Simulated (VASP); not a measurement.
# Ir (Im-3m) in VASP: further runs

The runs below take Ir through single point, with PBE.

All numbers are computed with VASP 6.6.1; they aren't measurements. Logs are shortened: lines on timing, memory, paths and dates and some standing lists are left out, and cuts for length are marked.

## Step 1: The cell of the first run

It takes space group Im-3m (No. 229, cubic). Conventional cell: a = 3.048 Å, b = 3.048 Å, c = 3.048 Å, α = 90.00°, β = 90.00°, γ = 90.00°. Within 3.5 Å of Ir (site symmetry m-3m) lie 14 Ir at 2.64 to 3.05 Å.

This isn't the form of Ir at room conditions, which is fcc.

## Step 2: Single point, PBE

INCAR

```
SYSTEM = Ir
PREC = Accurate
ENCUT = 500
EDIFF = 1E-6
ISMEAR = 0
SIGMA = 0.05
LREAL = .False.
LASPH = .True.
NELM = 120
ALGO = Normal
ISIF = 2
LWAVE = .False.
LCHARG = .True.
GGA = PE
LELF = .True.
LVHAR = .True.
NBANDS = 10
GGA_COMPAT = .False.
```

KPOINTS

```
Automatic mesh
0
Gamma
  16 16 16
  0 0 0
```

POSCAR

```
Ir
1.0
   -1.5239058711      1.5239058711      1.5239058711
    1.5239058711     -1.5239058711      1.5239058711
    1.5239058711      1.5239058711     -1.5239058711
Ir
1
Direct
    0.0000000000      0.0000000000      0.0000000000
```

Potentials or basis: VASP PAW PBE potentials, release 64 (Ir).

Run with:

```bash
> cat potpaw_PBE.64/Ir/POTCAR > POTCAR
> mpirun -np 1 vasp_std > vasp.out
```

OUTCAR:

```text
SYSTEM = Ir
   PREC = Accurate
   ENCUT = 500
   EDIFF = 1E-6
   ISMEAR = 0
   LREAL = .False.
   LASPH = .True.
   NELM = 120
   ISIF = 2
   GGA = PE

 ion  position               nearest neighbor table
   1  0.000  0.000  0.000-

  LATTYP: Found a body centered cubic cell.
 ALAT       =     3.0478117422

  Lattice vectors:

 A1 = (  -1.5239058711,   1.5239058711,   1.5239058711)
 A2 = (   1.5239058711,  -1.5239058711,   1.5239058711)
 A3 = (   1.5239058711,   1.5239058711,  -1.5239058711)

Analysis of symmetry for initial positions (statically):
=====================================================================
 Subroutine PRICEL returns:
 Original cell was already a primitive cell.

 Routine SETGRP: Setting up the symmetry group for a
 body centered cubic supercell.

 Subroutine GETGRP returns: Found 48 space group operations
 (whereof 48 operations were pure point group operations)
 out of a pool of 48 trial point group operations.

The static configuration has the point symmetry O_h .

Analysis of symmetry for dynamics (positions and initial velocities):
=====================================================================
 Subroutine PRICEL returns:
 Original cell was already a primitive cell.

 Routine SETGRP: Setting up the symmetry group for a
 body centered cubic supercell.

 Subroutine GETGRP returns: Found 48 space group operations
 (whereof 48 operations were pure point group operations)
 out of a pool of 48 trial point group operations.

The dynamic configuration has the point symmetry O_h .

 Subroutine INISYM returns: Found 48 space group operations
 (whereof 48 operations are pure point group operations),
 and found     1 'primitive' translations

----------------------------------------------------------------------------------------

                                     Primitive cell

  volume of cell :      14.1558

  direct lattice vectors                    reciprocal lattice vectors
    -1.523905871  1.523905871  1.523905871     0.000000000  0.328104255  0.328104255
     1.523905871 -1.523905871  1.523905871     0.328104255  0.000000000  0.328104255
     1.523905871  1.523905871 -1.523905871     0.328104255  0.328104255  0.000000000

  length of vectors
     2.639482395  2.639482395  2.639482395     0.464009487  0.464009487  0.464009487

[... 75 lines left out ...]
   LASPH  =      T    aspherical Exc in radial PAW
   ENCUT  =  500.0 eV  36.75 Ry    6.06 a.u.   4.81  4.81  4.81*2*pi/ulx,y,z
   NELM   =    120;   NELMIN=  2; NELMDL= -5     # of ELM steps
   EDIFF  = 0.1E-05   stopping-criterion for ELM
   LREAL  =      F    real-space projection
   EDIFFG = 0.1E-04   stopping-criterion for IOM
   NSW    =      0    number of steps for IOM
   IBRION =     -1    ionic relax: 0-MD 1-quasi-New 2-CG
   NFREE  =      0    steps in history (QN), initial steepest desc. (CG)
   ISIF   =      2    stress and relaxation
   ISYM   =      2    0-nonsym 1-usesym 2-fastsym
   POTIM  = 0.5000    time-step for ionic-motion
   TEBEG  =    0.0;   TEEND  =   0.0 temperature during run
   PSTRESS=    0.0 pullay stress
   NELECT =       9.0000    total number of electrons
   NUPDOWN=      -1.0000    fix difference up-down
   EMIN   =  10.00;   EMAX   =-10.00  energy-range for DOS
   EFERMI =   0.00;   METHOD = LEGACY
   ISMEAR =     0;   SIGMA  =   0.05  broadening in eV -4-tet -1-fermi 0-gaus
   EFERMI_NEDOS =   21; number of points for ismear=-14 and -15
   IALGO  =     38    algorithm
   IMIX   =      4    mixing-type and parameters
     AMIX     =   0.40;   BMIX     =  1.00
     AMIX_MAG =   1.60;   BMIX_MAG =  1.00
  volume/ion in A,a.u.               =      14.16        95.53
  Fermi-wavevector in a.u.,A,eV,Ry     =   1.407702  2.660172 26.961660  1.981626
  Thomas-Fermi vector in A             =   2.529935
   LORBIT       =      0    0 simple, 1 ext, 2 COOP (PROOUT), +10 PAW based schemes
   GGA     = PE    functional components
   LHFCALC =     F    Hartree Fock is set to
   AEXX    =    0.0000 exact exchange contribution
   IVDW    =     0    specifies the selected vdW correction
   LEPSILON=     F    determine dielectric tensor
   LRPA    =     F    only Hartree local field effects (RPA)
 non-spin polarized calculation
 Gauss-broadening in eV      SIGMA  =   0.05
  energy-cutoff  :      500.00
  volume of cell :       14.16
 maximum number of plane-waves:       372
   NGX =  9   NGY =  9   NGZ =  9

 number of electron       8.9999999 magnetization

 Free energy of the ion-electron system (eV)
  ---------------------------------------------------
  ext. energy  EPLUGINS =         0.00000000
  ---------------------------------------------------
  free energy    TOTEN  =        -8.15166858 eV

  energy without entropy =       -8.14718545  energy(sigma->0) =       -8.14942701

 E-fermi :  10.1402     XC(G=0): -13.9661

 val. band max:       10.1386971510   @ k =  -0.3125   0.3125   0.0625
 cond. band min:      10.1437677061   @ k =  -0.3750  -0.3750   0.1250
 fundamental gap:      0.0050705551
 Fermi energy:        10.1401588356

 k-point     1 :       0.0000    0.0000    0.0000
  band No.  band energies     occupation
      1      -0.7086      2.00000
      2       6.4205      2.00000
      3       6.4205      2.00000
      4       6.4205      2.00000
      5       9.5764      2.00000
      6       9.5764      2.00000
      7      27.1060      0.00000
      8      27.1060      0.00000
      9      27.1060      0.00000
     10      38.3654      0.00000
[... 287 lines left out ...]
 k-point    24 :       0.2500    0.1875   -0.0000
  band No.  band energies     occupation
      1       3.3327      2.00000
      2       5.0792      2.00000
      3       5.9799      2.00000
      4       8.9931      2.00000
      5      10.1535      0.70579
      6      12.5031      0.00000
      7      21.8206      0.00000
      8      24.8786      0.00000
      9      27.6573      0.00000
     10      31.9127      0.00000

 [... further k-points ...]
[... 5 lines left out ...]
  --------------------------------------------------------------------------------------
  -------------------------------------------------------------------------------------
  Total        1.9798266      1.9798266      1.9798266     -0.0000000      0.0000000     -0.0000000
  in kB      224.0801196    224.0801196    224.0801196     -0.0000000      0.0000000     -0.0000000
  external PRESSURE =     224.0801196 kB  Pullay stress =       0.0000000 kB

 VOLUME and BASIS-vectors are now :
 -----------------------------------------------------------------------------
  energy-cutoff  :      500.00
  volume of cell :       14.16
      direct lattice vectors                 reciprocal lattice vectors
    -1.523905871  1.523905871  1.523905871     0.000000000  0.328104255  0.328104255
     1.523905871 -1.523905871  1.523905871     0.328104255  0.000000000  0.328104255
     1.523905871  1.523905871 -1.523905871     0.328104255  0.328104255  0.000000000

 POSITION                                       TOTAL-FORCE (eV/Angst)
 -----------------------------------------------------------------------------------
      0.00000      0.00000      0.00000         0.000000     -0.000000     -0.000000
 -----------------------------------------------------------------------------------
    total drift:                                0.000000      0.000000      0.000000

  FREE ENERGIE OF THE ION-ELECTRON SYSTEM (eV)
  ---------------------------------------------------
  free  energy   TOTEN  =        -8.1516685816 eV

  energy  without entropy=       -8.1471854472  energy(sigma->0) =       -8.14942701
```

OSZICAR:

```text
N       E                     dE             d eps       ncg     rms          rms(c)
DAV:   1     0.466077349588E+02    0.46608E+02   -0.42448E+03  2932   0.790E+02
DAV:   2    -0.774079198698E+01   -0.54349E+02   -0.52009E+02  2994   0.193E+02
DAV:   3    -0.858803873405E+01   -0.84725E+00   -0.83838E+00  3292   0.291E+01
DAV:   4    -0.859621757949E+01   -0.81788E-02   -0.81765E-02  3324   0.269E+00
DAV:   5    -0.859637842133E+01   -0.16084E-03   -0.16084E-03  3350   0.364E-01    0.163E+01
DAV:   6    -0.823193884446E+01    0.36444E+00   -0.60849E-01  3240   0.948E+00    0.749E+00
DAV:   7    -0.815679905931E+01    0.75140E-01   -0.23086E-01  3368   0.533E+00    0.172E+00
DAV:   8    -0.815389865102E+01    0.29004E-02   -0.11813E-02  3198   0.158E+00    0.124E+00
DAV:   9    -0.815166072456E+01    0.22379E-02   -0.11970E-03  3180   0.504E-01    0.203E-02
DAV:  10    -0.815166651599E+01   -0.57914E-05   -0.53687E-06  3388   0.187E-02    0.135E-02
DAV:  11    -0.815166861665E+01   -0.21007E-05   -0.10059E-06  3058   0.109E-02    0.276E-04
DAV:  12    -0.815166858163E+01    0.35016E-07   -0.94028E-09  1632   0.968E-04
   1 F= -.81516686E+01 E0= -.81494270E+01  d E =-.448313E-02
```

Run time: 15 s. Hardware: 1 thread of Intel Xeon 8481C, shared host; peak memory 0.14 GiB.

Results:

* Free energy: -8.1517 eV
* Pressure: 22.4 GPa
* Band gap on the k mesh: zero (an odd number of electrons rules out a gap without spin polarisation)

Levels at points of the mesh, in eV from the Fermi level:
```tsv
k point	band 2	band 3	band 4	band 5	band 6	band 7
(0.00, 0.00, 0.00)	-3.72	-3.72	-3.72	-0.56	-0.56	16.97
(0.50, 0.00, 0.00)	-5.62	-0.73	-0.11	-0.03	2.38	8.31
(0.50, 0.50, 0.50)	-7.31	1.63	1.63	1.63	8.05	8.05
```

Caveat: the cell stands under pressure; spin-orbit coupling is left out, which moves the levels of the heavy elements.

(Continued in part 2 of 2.)
